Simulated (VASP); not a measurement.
# Re (P6_3/mmc) in VASP: single point with PBEsol

Aim: the single point of Re with PBEsol.

Program: VASP 6.6.1. These are calculated values, not measurements. Logs are shortened: lines on timing, memory, paths and dates and some standing lists are left out, and cuts for length are marked.

## 1. The cell of the first run

It takes space group P6_3/mmc (No. 194, hexagonal). The conventional cell has a = 2.750 Å, b = 2.750 Å, c = 4.443 Å, α = 90.00°, β = 90.00°, γ = 120.00°. Within 3.6 Å of Re (site symmetry -6m2) lie 12 Re at 2.73 to 2.75 Å.

## 2. Single point, PBEsol

File INCAR:

```
PREC = Accurate ; ENCUT = 520
EDIFF = 1E-6 ; ISMEAR = 0
SIGMA = 0.15 ; LREAL = False
LASPH = True ; NELM = 100
ALGO = Normal ; ISIF = 2
LWAVE = False ; LCHARG = False
GGA = PS ; NBANDS = 14
```

File KPOINTS:

```
regular mesh
0
Gamma
  18 18 10
```

File POSCAR:

```
Re
1.0
    2.7502953086      0.0000000000      0.0000000000
   -1.3751476543      2.3818256051      0.0000000000
    0.0000000000      0.0000000000      4.4432902328
Re
2
Direct
    0.3333333333      0.6666666667      0.2500000000
    0.6666666667      0.3333333333      0.7500000000
```

Potentials or basis: VASP PAW PBE potentials, release 64 (Re).

Run with:

```
$ cat potpaw_PBE.64/Re/POTCAR > POTCAR
$ mpirun -np 1 vasp_std > vasp.out
```

OUTCAR:

```text
PREC = Accurate
   ENCUT = 520
   EDIFF = 1E-6
   ISMEAR = 0
   LREAL = False
   LASPH = True
   NELM = 100
   ISIF = 2
   GGA = PS

 ion  position               nearest neighbor table
   1  0.333  0.667  0.250-   2 2.73   2 2.73   2 2.73   2 2.73   2 2.73   2 2.73
   2  0.667  0.333  0.750-   1 2.73   1 2.73   1 2.73   1 2.73   1 2.73   1 2.73

  LATTYP: Found a hexagonal cell.
 ALAT       =     2.7502953086
 C/A-ratio  =     1.6155684151

  Lattice vectors:

 A1 = (   2.7502953086,   0.0000000000,   0.0000000000)
 A2 = (  -1.3751476543,   2.3818256051,   0.0000000000)
 A3 = (   0.0000000000,   0.0000000000,   4.4432902328)

Analysis of symmetry for initial positions (statically):
=====================================================================
 Subroutine PRICEL returns:
 Original cell was already a primitive cell.

 Routine SETGRP: Setting up the symmetry group for a
 hexagonal supercell.

 Subroutine GETGRP returns: Found 24 space group operations
 (whereof 12 operations were pure point group operations)
 out of a pool of 24 trial point group operations.

The static configuration has the point symmetry D_3d.
 The point group associated with its full space group is D_6h.

Analysis of symmetry for dynamics (positions and initial velocities):
=====================================================================
 Subroutine PRICEL returns:
 Original cell was already a primitive cell.

 Routine SETGRP: Setting up the symmetry group for a
 hexagonal supercell.

 Subroutine GETGRP returns: Found 24 space group operations
 (whereof 12 operations were pure point group operations)
 out of a pool of 24 trial point group operations.

The dynamic configuration has the point symmetry D_3d.
 The point group associated with its full space group is D_6h.

 Subroutine INISYM returns: Found 24 space group operations
 (whereof 12 operations are pure point group operations),
 and found     1 'primitive' translations

----------------------------------------------------------------------------------------

                                     Primitive cell

  volume of cell :      29.1068

  direct lattice vectors                    reciprocal lattice vectors
     2.750295309  0.000000000  0.000000000     0.363597319  0.209923010  0.000000000
    -1.375147654  2.381825605  0.000000000     0.000000000  0.419846020  0.000000000
     0.000000000  0.000000000  4.443290233     0.000000000  0.000000000  0.225058447

  length of vectors
     2.750295309  2.750295309  4.443290233     0.419846020  0.419846020  0.225058447

  position of ions in fractional coordinates (direct lattice)
     0.333333333  0.666666667  0.250000000
     0.666666667  0.333333333  0.750000000

  ion indices of the primitive-cell ions
   primitive index   ion index
                 1           1
                 2           2

----------------------------------------------------------------------------------------

 KPOINTS: regular mesh

Automatic generation of k-mesh.
 Grid dimensions read from file:
 generate k-points for:   18   18   10

 Generating k-lattice:

  Cartesian coordinates                     Fractional coordinates (reciprocal lattice)
     0.020199851  0.011662389  0.000000000     0.055555556  0.000000000  0.000000000
     0.000000000  0.023324779  0.000000000     0.000000000  0.055555556  0.000000000
     0.000000000  0.000000000  0.022505845     0.000000000  0.000000000  0.100000000

  Length of vectors
     0.023324779  0.023324779  0.022505845

  Shift w.r.t. Gamma in fractional coordinates (k-lattice)
     0.000000000  0.000000000  0.000000000

 Subroutine IBZKPT returns following result:
 ===========================================

 Found    222 irreducible k-points:

 Following reciprocal coordinates:
            Coordinates               Weight
  0.000000  0.000000  0.000000      1.000000
  0.055556  0.000000  0.000000      6.000000
  0.111111  0.000000  0.000000      6.000000
  0.166667  0.000000  0.000000      6.000000
  0.222222  0.000000  0.000000      6.000000
  0.277778  0.000000  0.000000      6.000000
[... 16 lines left out ...]
  0.333333  0.111111  0.000000     12.000000
  0.388889  0.111111  0.000000     12.000000
 [... further k-points ...]
   k-points           NKPTS =    222   k-points in BZ     NKDIM =    222   number of bands    NBANDS=     14
   number of dos      NEDOS =    301   number of ions     NIONS =      2
   total plane-waves  NPLWV =  14400
   dimension x,y,z NGX =    20 NGY =   20 NGZ =   36
   dimension x,y,z NGXF=    40 NGYF=   40 NGZF=   72
   ions per type =               2
   NGX,Y,Z   is equivalent  to a cutoff of  12.09, 12.09, 13.47 a.u.
   NGXF,Y,Z  is equivalent  to a cutoff of  24.18, 24.18, 26.94 a.u.
 SYSTEM =  unknown system
   PREC   = accura    normal or accurate (medium, high low for compatibility)
   ISTART =      0    job   : 0-new  1-cont  2-samecut
   ICHARG =      2    charge: 1-file 2-atom 10-const
   ISPIN  =      1    spin polarized calculation?
   LNONCOLLINEAR =      F non collinear calculations
   LSORBIT =      F    spin-orbit coupling
   LASPH  =      T    aspherical Exc in radial PAW
   ENCUT  =  520.0 eV  38.22 Ry    6.18 a.u.   5.11  5.11  8.26*2*pi/ulx,y,z
   NELM   =    100;   NELMIN=  2; NELMDL= -5     # of ELM steps
   EDIFF  = 0.1E-05   stopping-criterion for ELM
   LREAL  =      F    real-space projection
   EDIFFG = 0.1E-04   stopping-criterion for IOM
   NSW    =      0    number of steps for IOM
   IBRION =     -1    ionic relax: 0-MD 1-quasi-New 2-CG
   NFREE  =      0    steps in history (QN), initial steepest desc. (CG)
   ISIF   =      2    stress and relaxation
   ISYM   =      2    0-nonsym 1-usesym 2-fastsym
   POTIM  = 0.5000    time-step for ionic-motion
   TEBEG  =    0.0;   TEEND  =   0.0 temperature during run
   PSTRESS=    0.0 pullay stress
   NELECT =      14.0000    total number of electrons
   NUPDOWN=      -1.0000    fix difference up-down
   EMIN   =  10.00;   EMAX   =-10.00  energy-range for DOS
   EFERMI =   0.00;   METHOD = LEGACY
   ISMEAR =     0;   SIGMA  =   0.15  broadening in eV -4-tet -1-fermi 0-gaus
   EFERMI_NEDOS =   21; number of points for ismear=-14 and -15
   IALGO  =     38    algorithm
   IMIX   =      4    mixing-type and parameters
     AMIX     =   0.40;   BMIX     =  1.00
     AMIX_MAG =   1.60;   BMIX_MAG =  1.00
  volume/ion in A,a.u.               =      14.55        98.21
  Fermi-wavevector in a.u.,A,eV,Ry     =   1.282684  2.423920 22.385353  1.645277
  Thomas-Fermi vector in A             =   2.414981
   LORBIT       =      0    0 simple, 1 ext, 2 COOP (PROOUT), +10 PAW based schemes
   GGA     = PS    functional components
   LHFCALC =     F    Hartree Fock is set to
   AEXX    =    0.0000 exact exchange contribution
   IVDW    =     0    specifies the selected vdW correction
   LEPSILON=     F    determine dielectric tensor
   LRPA    =     F    only Hartree local field effects (RPA)
 non-spin polarized calculation
 Gauss-broadening in eV      SIGMA  =   0.15
  energy-cutoff  :      520.00
  volume of cell :       29.11
 maximum number of plane-waves:       798
   NGX = 11   NGY = 11   NGZ = 17

 number of electron      14.0000001 magnetization

 Free energy of the ion-electron system (eV)
  ---------------------------------------------------
  ext. energy  EPLUGINS =         0.00000000
  ---------------------------------------------------
  free energy    TOTEN  =       -26.74567046 eV

  energy without entropy =      -26.72708287  energy(sigma->0) =      -26.73637666

 E-fermi :   7.8412     XC(G=0): -13.8795

 val. band max:        7.8357612328   @ k =   0.3889   0.0000   0.5000
 cond. band min:       7.8432181782   @ k =   0.2778   0.0000   0.5000
 fundamental gap:      0.0074569454
 Fermi energy:         7.8411799038

 k-point     1 :       0.0000    0.0000    0.0000
  band No.  band energies     occupation
      1      -2.1206      2.00000
      2       1.1300      2.00000
      3       6.2368      2.00000
      4       6.2391      2.00000
      5       6.2391      2.00000
      6       7.0924      2.00000
      7       7.0924      2.00000
      8       8.0447      0.05504
      9       8.0447      0.05504
     10       8.4850      0.00000
     11      11.2753      0.00000
     12      11.2753      0.00000
     13      17.9935      0.00000
     14      22.0418      0.00000

 k-point     2 :       0.0556    0.0000    0.0000
  band No.  band energies     occupation
      1      -1.9918      2.00000
      2       1.2518      2.00000
      3       5.8656      2.00000
      4       6.3572      2.00000
      5       6.5666      2.00000
      6       6.9986      2.00000
      7       7.2043      2.00000
      8       7.7822      1.42169
      9       7.9430      0.33693
     10       8.1569      0.00292
     11      11.3450      0.00000
     12      11.8711      0.00000
     13      17.9900      0.00000
     14      22.3312      0.00000

 k-point     3 :       0.1111    0.0000    0.0000
  band No.  band energies     occupation
      1      -1.6167      2.00000
      2       1.5942      2.00000
      3       5.4310      2.00000
      4       6.6900      2.00000
      5       6.7076      2.00000
      6       6.8510      2.00000
      7       6.9823      2.00000
      8       7.5348      1.99613
      9       7.6763      1.87988
     10       7.9072      0.53344
     11      11.5187      0.00000
     12      13.0805      0.00000
     13      17.9477      0.00000
     14      23.1316      0.00000

 k-point     4 :       0.1667    0.0000    0.0000
  band No.  band energies     occupation
      1      -1.0303      2.00000
      2       2.0699      2.00000
      3       5.0080      2.00000
      4       5.8230      2.00000
      5       6.3681      2.00000
      6       7.2774      2.00000
      7       7.3209      2.00000
      8       7.4426      1.99983
      9       7.6405      1.94147
     10       8.0688      0.03183
     11      11.7287      0.00000
     12      14.4571      0.00000
     13      17.8141      0.00000
     14      24.1271      0.00000

 k-point     5 :       0.2222    0.0000    0.0000
  band No.  band energies     occupation
      1      -0.2976      2.00000
      2       2.4706      2.00000
      3       4.7766      2.00000
      4       4.8731      2.00000
      5       6.0913      2.00000
      6       6.9435      2.00000
      7       7.3464      2.00000
      8       8.0431      0.05696
      9       8.0724      0.02928
     10       8.7790      0.00000
     11      11.9236      0.00000
[... 276 lines left out ...]
 k-point    22 :       0.2778    0.1111    0.0000
  band No.  band energies     occupation
      1       1.5190      2.00000
      2       2.7291      2.00000
      3       3.3504      2.00000
      4       4.6929      2.00000
      5       5.8569      2.00000
      6       6.4070      2.00000
      7       6.9953      2.00000
      8       9.2280      0.00000
      9      10.4437      0.00000
     10      11.4812      0.00000
     11      11.9582      0.00000
     12      17.2793      0.00000
     13      19.1005      0.00000
     14      20.0150      0.00000

 k-point    23 :       0.3333    0.1111    0.0000
  band No.  band energies     occupation
      1       1.9895      2.00000
      2       2.4745      2.00000
      3       2.9059      2.00000
      4       5.1115      2.00000
      5       5.7550      2.00000
      6       6.6846      2.00000
      7       6.8718      2.00000
      8      10.1610      0.00000
      9      11.2311      0.00000
     10      11.9976      0.00000
     11      12.5818      0.00000
     12      17.5048      0.00000
     13      18.1407      0.00000
     14      20.2872      0.00000

 k-point    24 :       0.3889    0.1111    0.0000
  band No.  band energies     occupation
      1       2.1893      2.00000
      2       2.3188      2.00000
      3       2.6327      2.00000
      4       5.5415      2.00000
      5       5.7269      2.00000
      6       6.4528      2.00000
      7       7.2148      2.00000
      8      11.1124      0.00000
      9      11.7251      0.00000
     10      12.0177      0.00000
     11      13.5944      0.00000
     12      16.3887      0.00000
     13      18.1420      0.00000
     14      19.2014      0.00000

 [... further k-points ...]

------------------------ aborting loop because EDIFF is reached ----------------------------------------

  FORCE on cell =-STRESS in cart. coord.  units (eV):
  Direction    XX          YY          ZZ          XY          YZ          ZX
  --------------------------------------------------------------------------------------
  -------------------------------------------------------------------------------------
  Total        0.0295576      0.0295576     -0.0324879      0.0000000     -0.0000000     -0.0000000
  in kB        1.6269921      1.6269921     -1.7882910      0.0000000     -0.0000000     -0.0000000
  external PRESSURE =       0.4885644 kB  Pullay stress =       0.0000000 kB

 VOLUME and BASIS-vectors are now :
 -----------------------------------------------------------------------------
  energy-cutoff  :      520.00
  volume of cell :       29.11
      direct lattice vectors                 reciprocal lattice vectors
     2.750295309  0.000000000  0.000000000     0.363597319  0.209923010  0.000000000
    -1.375147654  2.381825605  0.000000000     0.000000000  0.419846020  0.000000000
     0.000000000  0.000000000  4.443290233     0.000000000  0.000000000  0.225058447

 POSITION                                       TOTAL-FORCE (eV/Angst)
 -----------------------------------------------------------------------------------
     -0.00000      1.58788      1.11082        -0.000000      0.000000      0.000000
      1.37515      0.79394      3.33247         0.000000     -0.000000      0.000000
 -----------------------------------------------------------------------------------
    total drift:                               -0.000000      0.000000     -0.000000

  FREE ENERGIE OF THE ION-ELECTRON SYSTEM (eV)
  ---------------------------------------------------
  free  energy   TOTEN  =       -26.7456704582 eV

  energy  without entropy=      -26.7270828675  energy(sigma->0) =      -26.73637666
```

Run time: 94 s. Hardware: 1 thread of Oxide Virtual Turin-like, shared host; peak memory 0.16 GiB.

Results:

```
Free energy            : -26.7457 eV
Pressure               : 0.0 GPa
Band gap on the k mesh : zero (bands 7 and 8 overlap by 3.23 eV)
```

Caveat: the PAW data sets were made with another functional, which shifts forces and pressure a little; spin-orbit coupling is left out, which moves the levels of the heavy elements.
